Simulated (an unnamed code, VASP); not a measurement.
Two plane-wave programs on MgO

```
Mg O
1.0
     0.00000    2.13515    2.13515
     2.13515    0.00000    2.13515
     2.13515    2.13515    0.00000
Mg O
1 1
Direct
  0.00000 0.00000 0.00000
  0.50000 0.50000 0.52070
```

Change from the starting cell: all O atoms moved +0.062 Å, as atom 2 along Cartesian [1 1 0].

Alike in both runs: task single point; functional r2SCAN; k mesh 10 × 10 × 10; occupations gaussian, width 0.05 eV; no spin polarisation.

|  | VASP | unnamed code |
| --- | --- | --- |
| version | VASP 6.6.1 | unnamed code |
| potentials or method | VASP PAW PBE potentials, release 64 (Mg_sv, O) | scalar-relativistic, plane waves, PAW |
| plane-wave cutoff (eV) | 920 | 500 |
| valence electrons in the cell | 16 | 16 |

```csv
,VASP,unnamed code,unnamed code less VASP
gap on the k mesh at the Fermi level (eV),5.24,5.22,-0.018
least direct gap on the mesh (eV),5.24,5.22,-0.018
pressure (GPa),-6.2,-6.7,-0.58
"traceless stress, the component that is largest in VASP (GPa)",-0.40,-0.40,+0.004
rms of the force components (eV/Å),0.170,0.162,-0.0077
```

VASP's potentials were made for PBE, not for r2SCAN. Atom by atom the forces differ by 0.008 eV/Å (rms over components).

Time and hardware:

- unnamed code: 14 s of wall time on 1 thread of an Intel Xeon at 2.5 GHz (Skylake/Cascade Lake), started by `dft run input.yaml --threads 1 --pin off --max-ram 2560MiB --backend cpu --events-out ev --progress --plain --runs-dir out`.

Each run was timed once on a shared host, so it is rough. A time includes anything else that the run computed. The unnamed code was a development build.
